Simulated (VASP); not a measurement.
# RbHgSe3 (Pm-3m) in VASP: single point with r2SCAN

Aim: the single point of RbHgSe3 with r2SCAN.

Program: VASP 6.6.1. These are calculated values, not measurements. Logs are shortened: lines on timing, memory, paths and dates and some standing lists are left out, and cuts for length are marked.

## 1. The cell of the first run

Symmetry: Pm-3m, No. 221, cubic system. The conventional cell has a = 4.991 Å, b = 4.991 Å, c = 4.991 Å, α = 90.00°, β = 90.00°, γ = 90.00°. Rb (site symmetry m-3m) has 12 Se at 3.53 Å and 8 Hg at 4.32 Å within 4.6 Å. Hg (site symmetry m-3m) has 6 Se at 2.50 Å within 3.3 Å. Within 3.3 Å of Se (site symmetry 4/mmm) lie 2 Hg at 2.50 Å.

## 2. Single point, r2SCAN

POSCAR

```
RbHgSe3
1.0
    4.9908260000      0.0000000000      0.0000000000
    0.0000000000      4.9908260000      0.0000000000
    0.0000000000      0.0000000000      4.9908260000
Rb Hg Se
1 1 3
Direct
    0.0000000000      0.0000000000      0.0000000000
    0.5000000000      0.5000000000      0.5000000000
    0.0000000000      0.5000000000      0.5000000000
    0.5000000000      0.0000000000      0.5000000000
    0.5000000000      0.5000000000      0.0000000000
```

INCAR.step1

```
ALGO = Normal ; EDIFF = 1E-5
ENCUT = 550 ; GGA = PE
GGA_COMPAT = False ; ISMEAR = 0
LASPH = True ; LCHARG = False
LREAL = False ; LWAVE = True
NBANDS = 28 ; NELM = 120
PREC = Accurate ; SIGMA = 0.1531
```

INCAR.step2

```
ALGO = Normal ; EDIFF = 1E-6
ENCUT = 550 ; GGA_COMPAT = False
ISIF = 2 ; ISMEAR = 0
ISTART = 1 ; LASPH = True
LCHARG = False ; LMIXTAU = True
LREAL = False ; LWAVE = False
METAGGA = R2SCAN ; NBANDS = 28
NELM = 120 ; PREC = Accurate
SIGMA = 0.1531
```

KPOINTS

```
k-points
0
Gamma
  7 7 7
```

Potentials or basis: VASP PAW PBE potentials, release 64 (Rb_sv, Hg, Se).

Command:

```bash
> cat potpaw_PBE.64/Rb_sv/POTCAR potpaw_PBE.64/Hg/POTCAR potpaw_PBE.64/Se/POTCAR > POTCAR
> cp INCAR.step1 INCAR
> mpirun -np 1 vasp_std > vasp.out
> cp INCAR.step2 INCAR
> mpirun -np 1 vasp_std > vasp.out
```

OUTCAR:

```text
EDIFF = 1E-6
   ENCUT = 550
   ISIF = 2
   ISMEAR = 0
   ISTART = 1
   LASPH = True
   LREAL = False
   METAGGA = R2SCAN
   NELM = 120
   PREC = Accurate

 ion  position               nearest neighbor table
   1  0.000  0.000  0.000-   3 3.53   4 3.53   5 3.53   3 3.53   4 3.53   3 3.53   5 3.53   3 3.53
                             4 3.53   5 3.53   4 3.53   5 3.53   2 4.32   2 4.32   2 4.32   2 4.32
   2  0.500  0.500  0.500-   3 2.50   4 2.50   5 2.50   5 2.50   4 2.50   3 2.50   1 4.32   1 4.32
                             1 4.32   1 4.32   1 4.32   1 4.32   1 4.32   1 4.32
   3  0.000  0.500  0.500-   2 2.50   2 2.50   1 3.53   1 3.53   1 3.53   1 3.53
   4  0.500  0.000  0.500-   2 2.50   2 2.50   1 3.53   1 3.53   1 3.53   1 3.53
   5  0.500  0.500  0.000-   2 2.50   2 2.50   1 3.53   1 3.53   1 3.53   1 3.53

  LATTYP: Found a simple cubic cell.
 ALAT       =     4.9908260000

  Lattice vectors:

 A1 = (   4.9908260000,   0.0000000000,   0.0000000000)
 A2 = (   0.0000000000,   4.9908260000,   0.0000000000)
 A3 = (   0.0000000000,   0.0000000000,   4.9908260000)

Analysis of symmetry for initial positions (statically):
=====================================================================
 Subroutine PRICEL returns:
 Original cell was already a primitive cell.

 Routine SETGRP: Setting up the symmetry group for a
 simple cubic supercell.

 Subroutine GETGRP returns: Found 48 space group operations
 (whereof 48 operations were pure point group operations)
 out of a pool of 48 trial point group operations.

The static configuration has the point symmetry O_h .

Analysis of symmetry for dynamics (positions and initial velocities):
=====================================================================
 Subroutine PRICEL returns:
 Original cell was already a primitive cell.

 Routine SETGRP: Setting up the symmetry group for a
 simple cubic supercell.

 Subroutine GETGRP returns: Found 48 space group operations
 (whereof 48 operations were pure point group operations)
 out of a pool of 48 trial point group operations.

The dynamic configuration has the point symmetry O_h .

 Subroutine INISYM returns: Found 48 space group operations
 (whereof 48 operations are pure point group operations),
 and found     1 'primitive' translations

----------------------------------------------------------------------------------------

                                     Primitive cell

  volume of cell :     124.3132

  direct lattice vectors                    reciprocal lattice vectors
     4.990826000  0.000000000  0.000000000     0.200367635  0.000000000  0.000000000
     0.000000000  4.990826000  0.000000000     0.000000000  0.200367635  0.000000000
     0.000000000  0.000000000  4.990826000     0.000000000  0.000000000  0.200367635

  length of vectors
     4.990826000  4.990826000  4.990826000     0.200367635  0.200367635  0.200367635

  position of ions in fractional coordinates (direct lattice)
     0.000000000  0.000000000  0.000000000
     0.500000000  0.500000000  0.500000000
     0.000000000  0.500000000  0.500000000
     0.500000000  0.000000000  0.500000000
     0.500000000  0.500000000  0.000000000

  ion indices of the primitive-cell ions
   primitive index   ion index
                 1           1
                 2           2
                 3           3
                 4           4
                 5           5

----------------------------------------------------------------------------------------

 KPOINTS: k-points

Automatic generation of k-mesh.
 Grid dimensions read from file:
 generate k-points for:    7    7    7

 Generating k-lattice:

  Cartesian coordinates                     Fractional coordinates (reciprocal lattice)
     0.028623948  0.000000000  0.000000000     0.142857143  0.000000000  0.000000000
     0.000000000  0.028623948  0.000000000     0.000000000  0.142857143  0.000000000
     0.000000000  0.000000000  0.028623948     0.000000000  0.000000000  0.142857143

  Length of vectors
     0.028623948  0.028623948  0.028623948

  Shift w.r.t. Gamma in fractional coordinates (k-lattice)
     0.000000000  0.000000000  0.000000000

 Subroutine IBZKPT returns following result:
 ===========================================

 Found     20 irreducible k-points:

 Following reciprocal coordinates:
            Coordinates               Weight
  0.000000  0.000000  0.000000      1.000000
  0.142857  0.000000  0.000000      6.000000
  0.285714  0.000000  0.000000      6.000000
  0.428571  0.000000  0.000000      6.000000
  0.142857  0.142857  0.000000     12.000000
  0.285714  0.142857  0.000000     24.000000
[... 12 lines left out ...]
  0.428571  0.428571  0.285714     24.000000
  0.428571  0.428571  0.428571      8.000000
   k-points           NKPTS =     20   k-points in BZ     NKDIM =     20   number of bands    NBANDS=     28
   number of dos      NEDOS =    301   number of ions     NIONS =      5
   total plane-waves  NPLWV =  64000
   dimension x,y,z NGX =    40 NGY =   40 NGZ =   40
   dimension x,y,z NGXF=    80 NGYF=   80 NGZF=   80
   ions per type =               1   1   3
   NGX,Y,Z   is equivalent  to a cutoff of  13.32, 13.32, 13.32 a.u.
   NGXF,Y,Z  is equivalent  to a cutoff of  26.65, 26.65, 26.65 a.u.
 SYSTEM =  unknown system
   PREC   = accura    normal or accurate (medium, high low for compatibility)
   ISTART =      1    job   : 0-new  1-cont  2-samecut
   ICHARG =      0    charge: 1-file 2-atom 10-const
   ISPIN  =      1    spin polarized calculation?
   LNONCOLLINEAR =      F non collinear calculations
   LSORBIT =      F    spin-orbit coupling
   LASPH  =      T    aspherical Exc in radial PAW
   ENCUT  =  550.0 eV  40.42 Ry    6.36 a.u.   9.54  9.54  9.54*2*pi/ulx,y,z
   NELM   =    120;   NELMIN=  2; NELMDL=  0     # of ELM steps
   EDIFF  = 0.1E-05   stopping-criterion for ELM
   LREAL  =      F    real-space projection
   EDIFFG = 0.1E-04   stopping-criterion for IOM
   NSW    =      0    number of steps for IOM
   IBRION =     -1    ionic relax: 0-MD 1-quasi-New 2-CG
   NFREE  =      0    steps in history (QN), initial steepest desc. (CG)
   ISIF   =      2    stress and relaxation
   ISYM   =      2    0-nonsym 1-usesym 2-fastsym
   POTIM  = 0.5000    time-step for ionic-motion
   TEBEG  =    0.0;   TEEND  =   0.0 temperature during run
   PSTRESS=    0.0 pullay stress
   NELECT =      39.0000    total number of electrons
   NUPDOWN=      -1.0000    fix difference up-down
   EMIN   =  10.00;   EMAX   =-10.00  energy-range for DOS
   EFERMI =   0.00;   METHOD = LEGACY
   ISMEAR =     0;   SIGMA  =   0.15  broadening in eV -4-tet -1-fermi 0-gaus
   EFERMI_NEDOS =   21; number of points for ismear=-14 and -15
   IALGO  =     38    algorithm
   IMIX   =      4    mixing-type and parameters
     AMIX     =   0.40;   BMIX     =  1.00
     AMIX_MAG =   1.60;   BMIX_MAG =  1.00
  volume/ion in A,a.u.               =      24.86       167.78
  Fermi-wavevector in a.u.,A,eV,Ry     =   1.112390  2.102113 16.836021  1.237413
  Thomas-Fermi vector in A             =   2.248964
   LORBIT       =      0    0 simple, 1 ext, 2 COOP (PROOUT), +10 PAW based schemes
   METAGGA = R2SCAN    functional components
   LHFCALC =     F    Hartree Fock is set to
   AEXX    =    0.0000 exact exchange contribution
   IVDW    =     0    specifies the selected vdW correction
   LEPSILON=     F    determine dielectric tensor
   LRPA    =     F    only Hartree local field effects (RPA)
 non-spin polarized calculation
 Gauss-broadening in eV      SIGMA  =   0.15
  energy-cutoff  :      550.00
  volume of cell :      124.31
 maximum number of plane-waves:      3743
 NGX is ok and might be reduce to    40

 number of electron      38.9999994 magnetization

 Free energy of the ion-electron system (eV)
  ---------------------------------------------------
  ext. energy  EPLUGINS =         0.00000000
  ---------------------------------------------------
  free energy    TOTEN  =      -105.65649447 eV

  energy without entropy =     -105.60362338  energy(sigma->0) =     -105.63005892

 E-fermi :   2.2588     XC(G=0): -10.0757

 val. band max:        2.1912863506   @ k =   0.2857   0.1429   0.1429
 cond. band min:       2.2732303432   @ k =   0.4286   0.4286   0.2857
 fundamental gap:      0.0819439926
 Fermi energy:         2.2587895313

 k-point     1 :       0.0000    0.0000    0.0000
  band No.  band energies     occupation
      1     -24.1392      2.00000
      2     -12.2174      2.00000
      3     -10.8348      2.00000
      4     -10.8348      2.00000
      5      -7.7964      2.00000
      6      -7.7964      2.00000
[... 20 lines left out ...]
     27       8.8571      0.00000
     28       8.8571      0.00000

 k-point     2 :       0.1429    0.0000    0.0000
  band No.  band energies     occupation
      1     -24.1386      2.00000
      2     -12.1533      2.00000
      3     -10.8311      2.00000
      4     -10.8153      2.00000
      5      -7.7922      2.00000
      6      -7.7922      2.00000
[... 20 lines left out ...]
     27       9.1695      0.00000
     28       9.1695      0.00000

 k-point     3 :       0.2857    0.0000    0.0000
  band No.  band energies     occupation
      1     -24.1373      2.00000
      2     -12.0101      2.00000
      3     -10.8229      2.00000
      4     -10.7391      2.00000
      5      -7.7826      2.00000
      6      -7.7826      2.00000
[... 20 lines left out ...]
     27      10.0426      0.00000
     28      10.0426      0.00000

 k-point     4 :       0.4286    0.0000    0.0000
  band No.  band energies     occupation
      1     -24.1363      2.00000
      2     -11.9011      2.00000
      3     -10.8162      2.00000
      4     -10.6263      2.00000
      5      -7.7750      2.00000
      6      -7.7750      2.00000
[... 454 lines left out ...]
     27      10.2348      0.00000
     28      10.8445      0.00000

 k-point    19 :       0.4286    0.4286    0.2857
  band No.  band energies     occupation
      1     -24.1322      2.00000
      2     -10.9839      2.00000
      3     -10.6009      2.00000
      4     -10.5954      2.00000
      5      -7.8606      2.00000
      6      -7.8260      2.00000
[... 20 lines left out ...]
     27      10.4049      0.00000
     28      10.7155      0.00000

 k-point    20 :       0.4286    0.4286    0.4286
  band No.  band energies     occupation
      1     -24.1314      2.00000
      2     -10.6824      2.00000
      3     -10.5573      2.00000
      4     -10.5573      2.00000
      5      -7.8950      2.00000
      6      -7.8950      2.00000
[... 20 lines left out ...]
     27      10.4778      0.00000
     28      10.4778      0.00000

------------------------ aborting loop because EDIFF is reached ----------------------------------------

  FORCE on cell =-STRESS in cart. coord.  units (eV):
  Direction    XX          YY          ZZ          XY          YZ          ZX
  --------------------------------------------------------------------------------------
  -------------------------------------------------------------------------------------
  Total       10.6178905     10.6178905     10.6178905      0.0000000      0.0000000      0.0000000
  in kB      136.8458211    136.8458211    136.8458211      0.0000000      0.0000000      0.0000000
  external PRESSURE =     136.8458211 kB  Pullay stress =       0.0000000 kB

 VOLUME and BASIS-vectors are now :
 -----------------------------------------------------------------------------
  energy-cutoff  :      550.00
  volume of cell :      124.31
      direct lattice vectors                 reciprocal lattice vectors
     4.990826000  0.000000000  0.000000000     0.200367635  0.000000000  0.000000000
     0.000000000  4.990826000  0.000000000     0.000000000  0.200367635  0.000000000
     0.000000000  0.000000000  4.990826000     0.000000000  0.000000000  0.200367635

 POSITION                                       TOTAL-FORCE (eV/Angst)
 -----------------------------------------------------------------------------------
      0.00000      0.00000      0.00000         0.000000      0.000000      0.000000
      2.49541      2.49541      2.49541         0.000000      0.000000      0.000000
      0.00000      2.49541      2.49541         0.000000      0.000000      0.000000
      2.49541      0.00000      2.49541         0.000000      0.000000      0.000000
      2.49541      2.49541      0.00000         0.000000      0.000000      0.000000
 -----------------------------------------------------------------------------------
    total drift:                               -0.000000      0.000000     -0.000000

  FREE ENERGIE OF THE ION-ELECTRON SYSTEM (eV)
  ---------------------------------------------------
  free  energy   TOTEN  =      -105.6564944680 eV

  energy  without entropy=     -105.6036233772  energy(sigma->0) =     -105.63005892
```

Run time: 5.7 min. Hardware: 1 thread of Intel Xeon (Emerald Rapids), shared host; peak memory 0.3 GiB.

What came out:

| Item | Value |
| --- | --- |
| Free energy | -105.6565 eV |
| Pressure | 13.7 GPa |
| Band gap on the k mesh | zero (an odd number of electrons rules out a gap without spin polarisation) |

Levels at points of the mesh, in eV from the Fermi level:
| k point | band 16 | band 17 | band 18 | band 19 | band 20 | band 21 | band 22 | band 23 | band 24 | band 25 |
| --- | --- | --- | --- | --- | --- | --- | --- | --- | --- | --- |
| (0.00, 0.00, 0.00) | -0.81 | -0.81 | -0.81 | -0.47 | -0.12 | -0.12 | -0.12 | 5.34 | 5.34 | 5.48 |

Caveat: the cell stands under pressure; the PAW data sets were made with another functional, which shifts forces and pressure a little; spin-orbit coupling is left out, which moves the levels of the heavy elements; an odd number of electrons without spin polarisation forces a metal; a magnetic or distorted state may lie lower.

The gap in the log of VASP goes by the Fermi energy; the results here count the filled bands.